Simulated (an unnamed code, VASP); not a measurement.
## SiO2: VASP beside the unnamed code

Contents of INCAR:

```
PREC = Accurate
ENCUT = 600
EDIFF = 1E-6
ISMEAR = 0
SIGMA = 0.05
LREAL = False
LASPH = True
NELM = 120
ALGO = Normal
ISIF = 2
LWAVE = False
LCHARG = True
GGA = PE
LELF = True
LVHAR = True
NBANDS = 25
GGA_COMPAT = False
```

Contents of KPOINTS:

```
regular mesh
0
Gamma
  6 6 6
```

POSCAR

```
SiO2
1.0
   -2.5133693064      2.5133693064      3.6893905427
    2.5133693064     -2.5133693064      3.6893905427
    2.5133693064      2.5133693064     -3.6893905427
Si O
2 4
Direct
    0.0000000000      0.0000000000      0.0000000000
    0.7500000000      0.2500000000      0.5000000000
    0.9609248253      0.5558121628      0.8128622130
    0.3750000000      0.2170112748      0.3420112748
    0.7829887252      0.1250000000      0.1579887252
    0.8750000000      0.0329887252      0.6579887252
```

Input for the unnamed code:

```yaml
crystal:
  lattice:
    - [-2.5133693064, 2.5133693064, 3.6893905427]
    - [2.5133693064, -2.5133693064, 3.6893905427]
    - [2.5133693064, 2.5133693064, -3.6893905427]
  atoms:
    - { symbol: Si, position: [0.0, 0.0, 0.0] }
    - { symbol: Si, position: [0.75, 0.25, 0.5] }
    - { symbol: O, position: [0.9609248253, 0.5558121628, 0.812862213] }
    - { symbol: O, position: [0.375, 0.2170112748, 0.3420112748] }
    - { symbol: O, position: [0.7829887252, 0.125, 0.1579887252] }
    - { symbol: O, position: [0.875, 0.0329887252, 0.6579887252] }
basis:
  ecutwfc: 420
kpoints:
  mp_grid: { grid: [6, 6, 6] }
hamiltonian:
  xc: pbe
scf:
  occupations: { method: gaussian, width: 0.05 }
output:
  forces: true
  stress: true
  eigenvalues: true
```

Alike in both runs: task single point; functional PBE; k mesh 6 × 6 × 6; occupations gaussian, width 0.05 eV; no spin polarisation.

|  | VASP | unnamed code |
| --- | --- | --- |
| version | VASP 6.6.1 | unnamed code |
| potentials or method | VASP PAW PBE potentials, release 64 (Si, O) | scalar-relativistic, plane waves, PAW |
| plane-wave cutoff (eV) | 600 | 420 |
| valence electrons in the cell | 32 | 32 |

|  | VASP | unnamed code | unnamed code less VASP |
| --- | --- | --- | --- |
| gap on the k mesh at the Fermi level (eV) | 5.25 | 5.26 | +0.004 |
| least direct gap on the mesh (eV) | 5.25 | 5.26 | +0.004 |
| pressure (GPa) | 8.5 | 8.8 | +0.38 |
| traceless stress, the component that is largest in VASP (GPa) | 12.08 | 12.22 | +0.143 |
| rms of the force components (eV/Å) | 5.380 | 5.460 | +0.0799 |

Atom by atom the forces differ by 0.089 eV/Å (rms over components).

How long it took:

- unnamed code: 17 s of wall time on 1 thread of an Arm Neoverse V2, started by `dft run input.yaml --threads 1 --pin off --max-ram 2560MiB --backend cpu --events-out ev --progress --plain --runs-dir out`.

Each time is that of a single run on a host shared with other jobs, which can slow it. A run may also have computed things that aren't shown. The unnamed code was a development build. These times show the scale of the cost.
